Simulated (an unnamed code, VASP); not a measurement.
## One calculation of Hg2TeSe, two programs

```
CELL_PARAMETERS angstrom
4.52117 0.00000 0.00000
-2.26058 3.91544 0.00000
0.00000 0.00000 26.89924
ATOMIC_POSITIONS crystal
Te 0.33333 0.66667 0.27882
Te 0.00000 0.00000 0.55282
Hg 0.66667 0.33333 0.31724
Hg 0.00000 0.00000 0.44718
Hg 0.33333 0.66667 0.59124
Hg 0.66667 0.33333 0.72118
Se 0.66667 0.33333 0.41668
Se 0.33333 0.66667 0.69069
```

Alike in both runs: functional PBE; k mesh 7 × 7 × 1; occupations fermi-dirac, width 0.05 eV; no spin polarisation.

|  | VASP | unnamed code |
| --- | --- | --- |
| version | VASP 6.6.1 | unnamed code |
| potentials or method | VASP PAW PBE potentials, release 64 (Te, Hg, Se) | unnamed-code PAW |
| plane-wave cutoff (eV) | 400 | 420 |
| valence electrons in the cell | 72 | 144 |
| task | single point | electrostatic potential |

```csv
,VASP,unnamed code,unnamed code less VASP
gap on the k mesh at the Fermi level (eV),none,none,-
rms of the force components (eV/Å),0.272,0.271,-0.0012
```

A gap of «none» marks a metal or a gap that the smearing closes. VASP's potentials hold 72 valence electrons a cell and the unnamed code's 144, so a difference there can come from the potentials and not from the codes.

Spin-orbit coupling is off throughout.

Cost of the runs:

- unnamed code: 27 s of wall time on 4 threads of an Arm Neoverse V2, started by `dft run input.yaml --threads 4 --pin off --max-ram 11264MiB --backend cpu --events-out ev --progress --plain --runs-dir out`.

Each time is that of a single run on a host shared with other jobs, which can slow it. A time includes anything else that the run computed. The unnamed code was a development build. These times show the scale of the cost.
